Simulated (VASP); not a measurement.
# TiB2 in VASP: relaxation of the atoms with PBE+D3(BJ)

Aim: the relaxation of the atoms of TiB2 with PBE+D3(BJ).

Everything below comes from runs of VASP 6.6.1. Logs are shortened: lines on timing, memory, paths and dates and some standing lists are left out, and cuts for length are marked.

### 1 The cell of the first run

The cell holds a slab with vacuum, 36 atoms: a = 6.007 Å, b = 6.363 Å, c = 22.937 Å, α = 90.00°, β = 90.00°, γ = 90.00°.

### 2 Relaxation of the atoms, PBE+D3(BJ)

Input file INCAR:

```
ALGO     = Normal         # electronic algorithm
DIPOL    = 0.5 0.5 0.500
EDIFF    = 1E-6           # SCF threshold, eV
EDIFFG   = -0.03          # ionic threshold
ENCUT    = 520            # plane-wave cutoff, eV
GGA      = PE             # functional
IBRION   = 2              # ionic algorithm
IDIPOL   = 3            
ISIF     = 2              # what is computed and relaxed
ISMEAR   = 0              # smearing method
IVDW     = 12             # dispersion correction
KPAR     = 2            
LASPH    = T              # aspherical terms in the spheres
LCHARG   = F              # write CHGCAR
LDIPOL   = T            
LREAL    = Auto         
LWAVE    = F              # write WAVECAR
NELM     = 80             # most SCF steps
NSW      = 90             # ionic steps
PREC     = Accurate       # precision mode
SIGMA    = 0.1            # smearing width, eV
```

Input file KPOINTS:

```
k-points
0
Gamma
  3 3 1
```

Input file POSCAR:

```
TiB2
1.0
    6.0074565198      0.0000000000      0.0000000000
    0.0000000000      6.3633101388      0.0000000000
    0.0000000000      0.0000000000     22.9368132777
B Ti
24 12
Selective dynamics
Direct
    0.5000000000      0.2500000000      0.3487842842  F F F
    0.5000000000      0.7500000000      0.3487842842  F F F
    0.0000000000      0.2500000000      0.3487842842  F F F
    0.0000000000      0.7500000000      0.3487842842  F F F
    0.5000000000      0.2500000000      0.4243921421  F F F
    0.5000000000      0.7500000000      0.4243921421  F F F
    0.0000000000      0.2500000000      0.4243921421  F F F
    0.0000000000      0.7500000000      0.4243921421  F F F
    0.7500000000      0.2500000000      0.4621960710  F F F
    0.7500000000      0.7500000000      0.4621960710  F F F
    0.2500000000      0.2500000000      0.4621960710  F F F
    0.2500000000      0.7500000000      0.4621960710  F F F
    0.7500000000      0.2500000000      0.5378039290  T T T
    0.7500000000      0.7500000000      0.5378039290  T T T
    0.2500000000      0.2500000000      0.5378039290  T T T
    0.2500000000      0.7500000000      0.5378039290  T T T
    0.0000000000      0.2500000000      0.5756078579  T T T
    0.0000000000      0.7500000000      0.5756078579  T T T
    0.5000000000      0.2500000000      0.5756078579  T T T
    0.5000000000      0.7500000000      0.5756078579  T T T
    0.0000000000      0.2500000000      0.6512157158  T T T
    0.0000000000      0.7500000000      0.6512157158  T T T
    0.5000000000      0.2500000000      0.6512157158  T T T
    0.5000000000      0.7500000000      0.6512157158  T T T
    0.2500000000      0.0000000000      0.3865882131  F F F
    0.2500000000      0.5000000000      0.3865882131  F F F
    0.7500000000      0.0000000000      0.3865882131  F F F
    0.7500000000      0.5000000000      0.3865882131  F F F
    0.5000000000      0.0000000000      0.5000000000  T T T
    0.5000000000      0.5000000000      0.5000000000  T T T
    0.0000000000      0.0000000000      0.5000000000  T T T
    0.0000000000      0.5000000000      0.5000000000  T T T
    0.7500000000      0.0000000000      0.6134117869  T T T
    0.7500000000      0.5000000000      0.6134117869  T T T
    0.2500000000      0.0000000000      0.6134117869  T T T
    0.2500000000      0.5000000000      0.6134117869  T T T
```

Potentials or basis: VASP PAW PBE potentials, release 64 (B, Ti_sv).

Launch:

```sh
$ cat potpaw_PBE.64/B/POTCAR potpaw_PBE.64/Ti_sv/POTCAR > POTCAR
$ mpirun -np 4 vasp_std > vasp.out
```

OUTCAR:

```text
EDIFF = 1E-6
   EDIFFG = -0.03
   ENCUT = 520
   GGA = PE
   IBRION = 2
   ISIF = 2
   ISMEAR = 0
   IVDW = 12
   LASPH = T
   LREAL = Auto
   NELM = 80
   NSW = 90
   PREC = Accurate
 IVDW          = 12

 ion  position               nearest neighbor table
   1  0.500  0.250  0.349-   5 1.73  25 2.35  26 2.35  27 2.35  28 2.35
   2  0.500  0.750  0.349-   6 1.73  25 2.35  26 2.35  27 2.35  28 2.35
   3  0.000  0.250  0.349-   7 1.73  25 2.35  26 2.35  27 2.35  28 2.35
   4  0.000  0.750  0.349-   8 1.73  25 2.35  26 2.35  27 2.35  28 2.35
   5  0.500  0.250  0.424-   9 1.73  11 1.73   1 1.73  29 2.35  30 2.35  27 2.35  28 2.35  25 2.35
                            26 2.35
   6  0.500  0.750  0.424-  10 1.73  12 1.73   2 1.73  29 2.35  30 2.35  27 2.35  28 2.35  25 2.35
                            26 2.35
   7  0.000  0.250  0.424-   9 1.73  11 1.73   3 1.73  31 2.35  32 2.35  27 2.35  28 2.35  25 2.35
                            26 2.35
   8  0.000  0.750  0.424-  10 1.73  12 1.73   4 1.73  31 2.35  32 2.35  27 2.35  28 2.35  25 2.35
                            26 2.35
   9  0.750  0.250  0.462-   5 1.73   7 1.73  13 1.73  27 2.35  28 2.35  29 2.35  30 2.35  31 2.35
                            32 2.35
  10  0.750  0.750  0.462-   6 1.73   8 1.73  14 1.73  27 2.35  28 2.35  29 2.35  30 2.35  31 2.35
                            32 2.35
  11  0.250  0.250  0.462-   5 1.73   7 1.73  15 1.73  25 2.35  26 2.35  29 2.35  30 2.35  31 2.35
[... 55 lines left out ...]
 A1 = (   6.0074565198,   0.0000000000,   0.0000000000)
 A2 = (   0.0000000000,   6.3633101388,   0.0000000000)
 A3 = (   0.0000000000,   0.0000000000,  22.9368132777)

Analysis of symmetry for initial positions (statically):
=====================================================================
 Subroutine PRICEL returns following result:

  LATTYP: Found a simple orthorhombic cell.
 ALAT       =     3.0037282599
 B/A-ratio  =     1.0592353216
 C/A-ratio  =     7.6361146193
[... 12 lines left out ...]
 Subroutine GETGRP returns: Found  8 space group operations
 (whereof  8 operations were pure point group operations)
 out of a pool of  8 trial point group operations.

The static configuration has the point symmetry D_2h.

Analysis of symmetry for dynamics (positions and initial velocities):
=====================================================================
 Subroutine PRICEL returns following result:

  LATTYP: Found a simple orthorhombic cell.
 ALAT       =     3.0037282599
 B/A-ratio  =     1.0592353216
 C/A-ratio  =     7.6361146193
[... 12 lines left out ...]
 Subroutine GETGRP returns: Found  8 space group operations
 (whereof  8 operations were pure point group operations)
 out of a pool of  8 trial point group operations.

The dynamic configuration has the point symmetry D_2h.

Analysis of constrained symmetry for selective dynamics:
=====================================================================
 Subroutine PRICEL returns following result:

  LATTYP: Found a simple orthorhombic cell.
 ALAT       =     3.0037282599
 B/A-ratio  =     1.0592353216
 C/A-ratio  =     7.6361146193
[... 12 lines left out ...]
 Subroutine GETGRP returns: Found  4 space group operations
 (whereof  4 operations were pure point group operations)
 out of a pool of  8 trial point group operations.

The constrained configuration has the point symmetry C_2v.

 Subroutine INISYM returns: Found  4 space group operations
 (whereof  4 operations are pure point group operations),
 and found     4 'primitive' translations

----------------------------------------------------------------------------------------

                                     Primitive cell

  volume of cell :     219.2032

  direct lattice vectors                    reciprocal lattice vectors
     3.003728260  0.000000000  0.000000000     0.332919596  0.000000000  0.000000000
     0.000000000  3.181655069  0.000000000     0.000000000  0.314301827  0.000000000
     0.000000000  0.000000000 22.936813278     0.000000000  0.000000000  0.043598036

  length of vectors
     3.003728260  3.181655069 22.936813278     0.332919596  0.314301827  0.043598036

  position of ions in fractional coordinates (direct lattice)
     0.000000000  0.500000000  0.348784284
     0.000000000  0.500000000  0.424392142
     0.500000000  0.500000000  0.462196071
     0.500000000  0.500000000  0.537803929
     0.000000000  0.500000000  0.575607858
     0.000000000  0.500000000  0.651215716
     0.500000000  0.000000000  0.386588213
[... 30 lines left out ...]
  Length of vectors
     0.055486599  0.052383638  0.043598036

  Shift w.r.t. Gamma in fractional coordinates (k-lattice)
     0.000000000  0.000000000  0.000000000

 Subroutine IBZKPT returns following result:
 ===========================================

 Found      4 irreducible k-points:

 Following reciprocal coordinates:
            Coordinates               Weight
  0.000000  0.000000  0.000000      1.000000
  0.333333  0.000000  0.000000      2.000000
  0.000000  0.333333  0.000000      2.000000
  0.333333  0.333333  0.000000      4.000000
   k-points           NKPTS =      4   k-points in BZ     NKDIM =      4   number of bands    NBANDS=    130
   number of dos      NEDOS =    301   number of ions     NIONS =     36
   total plane-waves  NPLWV = 414720
   dimension x,y,z NGX =    48 NGY =   48 NGZ =  180
   dimension x,y,z NGXF=    96 NGYF=   96 NGZF=  360
   ions per type =              24  12
   NGX,Y,Z   is equivalent  to a cutoff of  13.28, 12.54, 13.05 a.u.
   NGXF,Y,Z  is equivalent  to a cutoff of  26.57, 25.08, 26.09 a.u.
 SYSTEM =  unknown system
   PREC   = accura    normal or accurate (medium, high low for compatibility)
   ISTART =      0    job   : 0-new  1-cont  2-samecut
   ICHARG =      2    charge: 1-file 2-atom 10-const
   ISPIN  =      1    spin polarized calculation?
   LNONCOLLINEAR =      F non collinear calculations
   LSORBIT =      F    spin-orbit coupling
   LASPH  =      T    aspherical Exc in radial PAW
   ENCUT  =  520.0 eV  38.22 Ry    6.18 a.u.  11.17 11.83 42.65*2*pi/ulx,y,z
   NELM   =     80;   NELMIN=  2; NELMDL= -5     # of ELM steps
   EDIFF  = 0.1E-05   stopping-criterion for ELM
   LREAL  =      T    real-space projection
   EDIFFG = -.3E-01   stopping-criterion for IOM
   NSW    =     90    number of steps for IOM
   IBRION =      2    ionic relax: 0-MD 1-quasi-New 2-CG
   NFREE  =      1    steps in history (QN), initial steepest desc. (CG)
   ISIF   =      2    stress and relaxation
   ISYM   =      2    0-nonsym 1-usesym 2-fastsym
   POTIM  = 0.5000    time-step for ionic-motion
   TEBEG  =    0.0;   TEEND  =   0.0 temperature during run
   PSTRESS=    0.0 pullay stress
   NELECT =     216.0000    total number of electrons
   NUPDOWN=      -1.0000    fix difference up-down
   EMIN   =  10.00;   EMAX   =-10.00  energy-range for DOS
   EFERMI =   0.00;   METHOD = LEGACY
   ISMEAR =     0;   SIGMA  =   0.10  broadening in eV -4-tet -1-fermi 0-gaus
   EFERMI_NEDOS =   21; number of points for ismear=-14 and -15
   IALGO  =     38    algorithm
   IMIX   =      4    mixing-type and parameters
     AMIX     =   0.40;   BMIX     =  1.00
     AMIX_MAG =   1.60;   BMIX_MAG =  1.00
  volume/ion in A,a.u.               =      24.36       164.36
  Fermi-wavevector in a.u.,A,eV,Ry     =   1.026259  1.939349 14.329769  1.053208
  Thomas-Fermi vector in A             =   2.160143
   LORBIT       =      0    0 simple, 1 ext, 2 COOP (PROOUT), +10 PAW based schemes
   GGA     = PE    functional components
   LHFCALC =     F    Hartree Fock is set to
   AEXX    =    0.0000 exact exchange contribution
   IVDW    =    12    specifies the selected vdW correction
   LEPSILON=     F    determine dielectric tensor
   LRPA    =     F    only Hartree local field effects (RPA)
 conjugate gradient relaxation of ions
 non-spin polarized calculation
 Gauss-broadening in eV      SIGMA  =   0.10
  energy-cutoff  :      520.00
  volume of cell :      876.81
 maximum number of plane-waves:     23651
 NGX is ok and might be reduce to    48

--------------------------------------- Ionic step        1  -------------------------------------------

 number of electron     215.9999964 magnetization

 Free energy of the ion-electron system (eV)
  ---------------------------------------------------
  ext. energy  EPLUGINS =         0.00000000
  ---------------------------------------------------
  free energy    TOTEN  =      -269.68620728 eV

  energy without entropy =     -269.63301419  energy(sigma->0) =     -269.65961074

------------------------ aborting loop because EDIFF is reached ----------------------------------------

 Edisp (eV)  -11.17070

 E8    (eV) :    -4.8058
[... 207 lines left out ...]
  FREE ENERGIE OF THE ION-ELECTRON SYSTEM (eV)
  ---------------------------------------------------
  free  energy   TOTEN  =      -281.1111551745 eV

  energy  without entropy=     -281.0660792198  energy(sigma->0) =     -281.08861720

 dipolmoment           0.000000      0.000000      0.035563 electrons x Angstroem

[... ionic steps 4 to 9 ...]

--------------------------------------- Ionic step       10  -------------------------------------------

 number of electron     215.9999947 magnetization

------------------------ aborting loop because EDIFF is reached ----------------------------------------
[... 143 lines left out ...]
--------------------------------------- Ionic step       12  -------------------------------------------

 number of electron     215.9999942 magnetization

 dipolmoment           0.000000      0.000000     -0.007620 electrons x Angstroem

 Free energy of the ion-electron system (eV)
  ---------------------------------------------------
  ext. energy  EPLUGINS =         0.00000000
  ---------------------------------------------------
  free energy    TOTEN  =      -270.04731640 eV

  energy without entropy =     -270.00062772  energy(sigma->0) =     -270.02397206

 E-fermi :  -0.1596     XC(G=0):  -5.4103

 val. band max:       -0.1943072942   @ k =   0.0000   0.0000   0.0000
 cond. band min:      -0.1536499260   @ k =   0.3333   0.3333   0.0000
 fundamental gap:      0.0406573683
 Fermi energy:        -0.1595748354

 k-point     1 :       0.0000    0.0000    0.0000
  band No.  band energies     occupation
      1     -56.8468      2.00000
      2     -56.8296      2.00000
      3     -56.8142      2.00000
      4     -56.7975      2.00000
      5     -56.6892      2.00000
      6     -56.6864      2.00000
[... 481 lines left out ...]
    119       1.6578      0.00000
    120       1.6969      0.00000
 [bands above 120 left out]

------------------------ aborting loop because EDIFF is reached ----------------------------------------

 vacuum level on the upper side and lower side of the slab       (xc-potential included)        -0.203        -0.159

 Edisp (eV)  -11.10707

 E8    (eV) :    -4.7739

  FORCE on cell =-STRESS in cart. coord.  units (eV):
  Direction    XX          YY          ZZ          XY          YZ          ZX
  --------------------------------------------------------------------------------------
  -------------------------------------------------------------------------------------
  Total     -17.23771   -21.87611    -2.10744     0.00000     0.00000     0.00000
  in kB     -31.49802   -39.97366    -3.85087     0.00000     0.00000     0.00000
  external pressure =      -25.11 kB  Pullay stress =        0.00 kB
[... 51 lines left out ...]
  FREE ENERGIE OF THE ION-ELECTRON SYSTEM (eV)
  ---------------------------------------------------
  free  energy   TOTEN  =      -281.1543813965 eV

  energy  without entropy=     -281.1076927216  energy(sigma->0) =     -281.13103706

 reached required accuracy - stopping structural energy minimisation

 vacuum level on the upper side and lower side of the slab         5.240         5.286
```

It took 32 min on 4 MPI ranks of Intel Xeon Platinum 8259CL at 2.50GHz (Skylake/Cascade Lake), shared host; peak memory 0.66 GiB.

What came out:

- Free energy: -281.1544 eV
- Energy gained by relaxing: 8.3 meV/atom
- Ionic steps: 12
- Band gap on the k mesh: zero (bands 108 and 109 overlap by 0.72 eV)
- Dispersion energy per atom: -0.309 eV

The path:
```
step  energy change (eV)  largest force on free atoms (eV/Å)  pressure (GPa)
   1              0.0000                              1.0864           -2.47
   2             -0.2521                              0.3930           -2.25
   3             -0.2542                              0.4759           -2.23
   4             -0.2874                              0.1879           -2.30
   5             -0.2886                              0.0830           -2.30
   6             -0.2910                              0.0600           -2.32
   7             -0.2922                              0.0705           -2.34
   8             -0.2937                              0.0935           -2.39
   9             -0.2956                              0.0492           -2.43
  10             -0.2961                              0.0423           -2.45
  11             -0.2968                              0.0703           -2.49
  12             -0.2975                              0.0083           -2.51
```

Final structure:
```yaml
crystal:
  lattice:
    - [6.00746, 0.00000, 0.00000]
    - [0.00000, 6.36331, 0.00000]
    - [0.00000, 0.00000, 22.93681]
  atoms:
    - { symbol: B, position: [0.50000, 0.25000, 0.34878] }
    - { symbol: B, position: [0.50000, 0.75000, 0.34878] }
    - { symbol: B, position: [0.00000, 0.25000, 0.34878] }
    - { symbol: B, position: [0.00000, 0.75000, 0.34878] }
    - { symbol: B, position: [0.50000, 0.25000, 0.42439] }
    - { symbol: B, position: [0.50000, 0.75000, 0.42439] }
    - { symbol: B, position: [0.00000, 0.25000, 0.42439] }
    - { symbol: B, position: [0.00000, 0.75000, 0.42439] }
    - { symbol: B, position: [0.75000, 0.25000, 0.46220] }
    - { symbol: B, position: [0.75000, 0.75000, 0.46220] }
    - { symbol: B, position: [0.25000, 0.25000, 0.46220] }
    - { symbol: B, position: [0.25000, 0.75000, 0.46220] }
    - { symbol: B, position: [0.75000, 0.25000, 0.53860] }
    - { symbol: B, position: [0.75000, 0.75000, 0.53860] }
    - { symbol: B, position: [0.25000, 0.25000, 0.53860] }
    - { symbol: B, position: [0.25000, 0.75000, 0.53860] }
    - { symbol: B, position: [0.00000, 0.25000, 0.57634] }
    - { symbol: B, position: [0.00000, 0.75000, 0.57634] }
    - { symbol: B, position: [0.50000, 0.25000, 0.57634] }
    - { symbol: B, position: [0.50000, 0.75000, 0.57634] }
    - { symbol: B, position: [0.00000, 0.25000, 0.64968] }
    - { symbol: B, position: [0.00000, 0.75000, 0.64968] }
    - { symbol: B, position: [0.50000, 0.25000, 0.64968] }
    - { symbol: B, position: [0.50000, 0.75000, 0.64968] }
    - { symbol: Ti, position: [0.25000, 0.00000, 0.38659] }
    - { symbol: Ti, position: [0.25000, 0.50000, 0.38659] }
    - { symbol: Ti, position: [0.75000, 0.00000, 0.38659] }
    - { symbol: Ti, position: [0.75000, 0.50000, 0.38659] }
    - { symbol: Ti, position: [0.50000, 0.00000, 0.50064] }
    - { symbol: Ti, position: [0.50000, 0.50000, 0.50064] }
    - { symbol: Ti, position: [0.00000, 0.00000, 0.50064] }
    - { symbol: Ti, position: [0.00000, 0.50000, 0.50064] }
    - { symbol: Ti, position: [0.75000, 0.00000, 0.61762] }
    - { symbol: Ti, position: [0.75000, 0.50000, 0.61762] }
    - { symbol: Ti, position: [0.25000, 0.00000, 0.61762] }
    - { symbol: Ti, position: [0.25000, 0.50000, 0.61762] }
```

The gap in the log of VASP goes by the Fermi energy; the results here count the filled bands.